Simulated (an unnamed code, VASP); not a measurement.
## Two plane-wave programs on C

```
C
1.0
     0.00000    1.73702    1.73702
     1.73702    0.00000    1.73702
     1.73702    1.73702    0.00000
C
2
Direct
  0.50000 0.50000 0.50000
  0.75000 0.75000 0.75000
```

Alike in both runs: task single point; functional LDA; k mesh 12 × 12 × 12; occupations gaussian, width 0.05 eV; no spin polarisation.

```csv
,VASP,unnamed code
version,VASP 6.6.1,unnamed code
potentials or method,"VASP PAW LDA potentials, release 64 (C_h), cutoff 910 eV","scalar-relativistic, plane waves, PAW"
valence electrons in the cell,8,8
```

```csv
,VASP,unnamed code,unnamed code less VASP
gap on the k mesh at the Fermi level (eV),4.33,4.33,+0.006
least direct gap on the mesh (eV),5.77,5.76,-0.003
```

LDA's correlation is that of Perdew and Zunger in VASP and of Perdew and Wang (1992) in the unnamed code.

Noted on VASP's run: the cutoff is short for stress, so the pressure is rough.

Cost of the runs:

- unnamed code: 0.62 s of wall time on 1 thread of an Arm Neoverse V2, started by `dft run input.yaml --threads 1 --pin off --max-ram 2048MiB --backend cpu --events-out ev --progress --plain --runs-dir out`.

Each time is that of a single run on a shared host, so it is rough. A run may also have computed things that aren't shown. The unnamed code was a development build. These times show the scale of the cost.
